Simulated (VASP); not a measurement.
# WS2 (R3m) in VASP: a series of runs, part 2 of 3

VASP 6.6.1. Earlier steps stand in the parts before.

### Step 5. Relaxation of cell and atoms, RPBE

INCAR

```
SYSTEM = WS2
PREC = Accurate
ENCUT = 600
EDIFF = 1E-6
ISMEAR = -1
SIGMA = 0.05
LREAL = .FALSE.
LASPH = .TRUE.
NELM = 60
ALGO = Normal
ISIF = 3
LWAVE = .FALSE.
LCHARG = .FALSE.
GGA = RP
IBRION = 2
NSW = 60
EDIFFG = -0.01
```

KPOINTS

```
regular mesh
0
G
  10 10 10
  0 0 0
```

POSCAR

```
WS2
1.0
    1.5790000000      0.9116360751      6.1633333333
   -1.5790000000      0.9116360751      6.1633333333
    0.0000000000     -1.8232721501      6.1633333333
W S
1 2
Direct
    0.0000000000      0.0000000000      0.0000000000
    0.5810000000      0.5810000000      0.5810000000
    0.7503000000      0.7503000000      0.7503000000
```

Potentials or basis: VASP PAW PBE potentials, release 64 (W_sv, S).

Command:

```bash
cat potpaw_PBE.64/W_sv/POTCAR potpaw_PBE.64/S/POTCAR > POTCAR
mpirun -np 1 vasp_std > vasp.out
```

OUTCAR:

```text
SYSTEM = WS2
   PREC = Accurate
   ENCUT = 600
   EDIFF = 1E-6
   ISMEAR = -1
   LREAL = .FALSE.
   LASPH = .TRUE.
   NELM = 60
   ISIF = 3
   GGA = RP
   IBRION = 2
   NSW = 60
   EDIFFG = -0.01

 ion  position               nearest neighbor table
   1  0.000  0.000  0.000-   3 2.39   3 2.39   3 2.39   2 2.42   2 2.42   2 2.42
   2  0.581  0.581  0.581-   1 2.42   1 2.42   1 2.42
   3  0.750  0.750  0.750-   1 2.39   1 2.39   1 2.39

  LATTYP: Found a trigonal (rhomboedric) cell.
 ALAT       =     6.4273633094
 COS(alpha) =     0.8792940837

  Lattice vectors:

 A1 = (   1.5790000000,   0.9116360751,   6.1633333333)
 A2 = (  -1.5790000000,   0.9116360751,   6.1633333333)
 A3 = (   0.0000000000,  -1.8232721501,   6.1633333333)

Analysis of symmetry for initial positions (statically):
=====================================================================
 Subroutine PRICEL returns:
 Original cell was already a primitive cell.

 Routine SETGRP: Setting up the symmetry group for a
 trigonal (rhombohedral) supercell.

 Subroutine GETGRP returns: Found  6 space group operations
 (whereof  6 operations were pure point group operations)
 out of a pool of 12 trial point group operations.

The static configuration has the point symmetry C_3v.

Analysis of symmetry for dynamics (positions and initial velocities):
=====================================================================
 Subroutine PRICEL returns:
 Original cell was already a primitive cell.

 Routine SETGRP: Setting up the symmetry group for a
 trigonal (rhombohedral) supercell.

 Subroutine GETGRP returns: Found  6 space group operations
 (whereof  6 operations were pure point group operations)
 out of a pool of 12 trial point group operations.

The dynamic configuration has the point symmetry C_3v.

 Subroutine INISYM returns: Found  6 space group operations
 (whereof  6 operations are pure point group operations),
 and found     1 'primitive' translations

----------------------------------------------------------------------------------------

                                     Primitive cell
[... 133 lines left out ...]

 number of electron      25.9999999 magnetization

 Free energy of the ion-electron system (eV)
  ---------------------------------------------------
  ext. energy  EPLUGINS =         0.00000000
  ---------------------------------------------------
  free energy    TOTEN  =       -22.31595047 eV

  energy without entropy =      -22.31595031  energy(sigma->0) =      -22.31595039

------------------------ aborting loop because EDIFF is reached ----------------------------------------

  FORCE on cell =-STRESS in cart. coord.  units (eV):
  Direction    XX          YY          ZZ          XY          YZ          ZX
  --------------------------------------------------------------------------------------
  -------------------------------------------------------------------------------------
  Total        2.3454334      2.3454334      2.5611310     -0.0000000      0.0000000      0.0000000
  in kB       70.5932443     70.5932443     77.0853487     -0.0000000      0.0000000      0.0000000
  external PRESSURE =      72.7572791 kB  Pullay stress =       0.0000000 kB
[... 92 lines left out ...]
  FREE ENERGIE OF THE ION-ELECTRON SYSTEM (eV)
  ---------------------------------------------------
  free  energy   TOTEN  =       -22.3686657801 eV

  energy  without entropy=      -22.3686656501  energy(sigma->0) =      -22.36866572

 E-fermi :   6.6386     XC(G=0): -10.0121

 val. band max:        6.1078222272   @ k =   0.5000   0.5000   0.5000
 cond. band min:       7.3331584092   @ k =  -0.3000   0.3000   0.0000
 fundamental gap:      1.2253361820
 Fermi energy:         6.6385988596

 k-point     1 :       0.0000    0.0000    0.0000
  band No.  band energies     occupation
      1     -68.5976      2.00000
      2     -32.7798      2.00000
      3     -32.6921      2.00000
      4     -32.6921      2.00000
      5      -9.0655      2.00000
      6      -7.3257      2.00000
[... 459 lines left out ...]
      6      -6.8773      2.00000
[... 9 lines left out ...]
     16       9.1520      0.00000
     17      10.0729      0.00000

 [... further k-points ...]

[... ionic steps 4 to 27 ...]

--------------------------------------- Ionic step       28  -------------------------------------------

 number of electron      26.0000000 magnetization

------------------------ aborting loop because EDIFF is reached ----------------------------------------
[... 69 lines left out ...]
--------------------------------------- Ionic step       30  -------------------------------------------

 number of electron      26.0000000 magnetization

 Free energy of the ion-electron system (eV)
  ---------------------------------------------------
  ext. energy  EPLUGINS =         0.00000000
  ---------------------------------------------------
  free energy    TOTEN  =       -22.50004488 eV

  energy without entropy =      -22.50004488  energy(sigma->0) =      -22.50004488

 E-fermi :   5.0427     XC(G=0):  -8.9946

 val. band max:        4.2213875654   @ k =   0.5000   0.5000   0.5000
 cond. band min:       6.0061355286   @ k =  -0.3000   0.3000   0.0000
 fundamental gap:      1.7847479632
 Fermi energy:         5.0426821429

 k-point     1 :       0.0000    0.0000    0.0000
  band No.  band energies     occupation
      1     -70.0486      2.00000
      2     -34.2486      2.00000
      3     -34.1302      2.00000
      4     -34.1302      2.00000
      5     -10.5689      2.00000
      6      -8.9741      2.00000
[... 501 lines left out ...]
  FREE ENERGIE OF THE ION-ELECTRON SYSTEM (eV)
  ---------------------------------------------------
  free  energy   TOTEN  =       -22.5000448827 eV

  energy  without entropy=      -22.5000448816  energy(sigma->0) =      -22.50004488

 reached required accuracy - stopping structural energy minimisation
```

OSZICAR:

```text
N       E                     dE             d eps       ncg     rms          rms(c)
DAV:   1     0.214744417467E+03    0.21474E+03   -0.14466E+04  3944   0.169E+03
DAV:   2    -0.131574569248E+02   -0.22790E+03   -0.22373E+03  4843   0.406E+02
DAV:   3    -0.234414304556E+02   -0.10284E+02   -0.10226E+02  5127   0.790E+01
DAV:   4    -0.236053750059E+02   -0.16394E+00   -0.16370E+00  5048   0.104E+01
[... 285 lines left out ...]
DAV:   1    -0.225000548077E+02   -0.23954E-04   -0.16204E-03  4346   0.537E-01    0.391E-02
DAV:   2    -0.225000511602E+02    0.36475E-05   -0.20632E-04  3964   0.123E-01    0.137E-02
DAV:   3    -0.225000463608E+02    0.47994E-05   -0.12870E-05  5203   0.284E-02    0.906E-03
DAV:   4    -0.225000452784E+02    0.10824E-05   -0.19000E-06  2798   0.113E-02    0.646E-03
DAV:   5    -0.225000448827E+02    0.39569E-06   -0.55745E-07  1980   0.587E-03
  30 F= -.22500045E+02 E0= -.22500045E+02  d E =-.146789E-04
```

Wall time 61 min (1 thread of Intel Xeon 6975P-C (Granite Rapids), shared host); peak memory 0.58 GiB.

What came out:

* Free energy: -22.5000 eV
* Relaxed volume: 23.04 Å³/atom
* Relaxed cell: a = 7.965 Å, b = 7.965 Å, c = 7.965 Å, α = 23.25°, β = 23.25°, γ = 23.25°
* Space group after relaxing (to 0.1 Å): R3m (No. 160)
* Energy gained by relaxing: 61.4 meV/atom
* Ionic steps: 30
* Pressure after relaxing: 0.0 GPa
* Largest force after relaxing: 0.010 eV/Å
* Band gap on the k mesh: 1.78 eV (least direct gap 2.09 eV)

Forces in eV/Å, atoms in the order of the input:
```
W    0.000  0.000  0.005
S    0.000  0.000  0.004
S    0.000  0.000 -0.010
```

Step by step:
```csv
step,energy change (eV),largest force (eV/Å),pressure (GPa),volume (Å³)
1,0.0000,0.6170,7.28,53.23
2,0.1155,2.0358,-9.82,59.68
3,-0.0527,0.5565,0.12,55.43
4,-0.0528,0.5459,0.24,55.38
5,-0.0698,0.3634,0.34,56.07
6,-0.0745,0.3433,0.44,56.65
7,-0.0866,0.1630,0.13,57.22
8,-0.1082,0.4607,-0.59,58.95
9,-0.0899,1.7074,-1.24,62.44
10,-0.1103,0.8728,-0.68,60.00
11,-0.1177,0.8169,-0.69,60.31
12,-0.1370,0.6458,-0.69,61.21
13,-0.1634,0.2888,-0.46,63.01
14,-0.1750,0.4962,0.74,66.48
15,-0.1770,0.2861,0.44,65.56
16,-0.1797,0.1685,0.06,66.42
17,-0.1808,0.2064,-0.36,67.46
18,-0.1828,0.1581,0.12,68.11
19,-0.1829,0.1867,0.28,68.34
20,-0.1839,0.0389,0.11,68.97
21,-0.1839,0.0440,0.12,68.99
22,-0.1840,0.0383,-0.17,69.18
23,-0.1840,0.0227,-0.12,69.14
24,-0.1841,0.0163,-0.02,69.11
25,-0.1841,0.0206,0.00,69.10
26,-0.1841,0.0223,0.01,69.10
27,-0.1841,0.0261,0.03,69.09
28,-0.1841,0.0230,0.02,69.10
29,-0.1841,0.0228,0.02,69.10
30,-0.1841,0.0097,0.02,69.12
```

Final structure:
```
CELL_PARAMETERS angstrom
1.60493 0.92660 7.74629
-1.60493 0.92660 7.74629
0.00000 -1.85321 7.74629
ATOMIC_POSITIONS crystal
W 0.99932 0.99932 0.99932
S 0.59833 0.59833 0.59833
S 0.73365 0.73365 0.73365
```

Levels at points of the mesh, in eV from the valence-band top:
| k point | band 11 | band 12 | band 13 | band 14 | band 15 | band 16 |
| --- | --- | --- | --- | --- | --- | --- |
| (0.00, 0.00, 0.00) | -1.80 | -1.80 | -0.29 | 2.65 | 2.65 | 2.80 |
| (0.50, 0.00, 0.00) | -2.24 | -1.48 | -1.08 | 2.60 | 3.04 | 3.92 |
| (0.50, 0.50, 0.00) | -2.30 | -1.49 | -1.06 | 2.60 | 3.06 | 3.82 |
| (0.50, 0.50, 0.50) | -1.80 | -1.80 | 0.00 | 2.66 | 2.66 | 2.80 |

Caveat: the volume moved by over 15 % at a fixed basis, so the end points are rough; the PAW data sets were made with another functional, which shifts forces and pressure a little; spin-orbit coupling is left out, which moves the levels of the heavy elements.

[end of part 2 of 3]
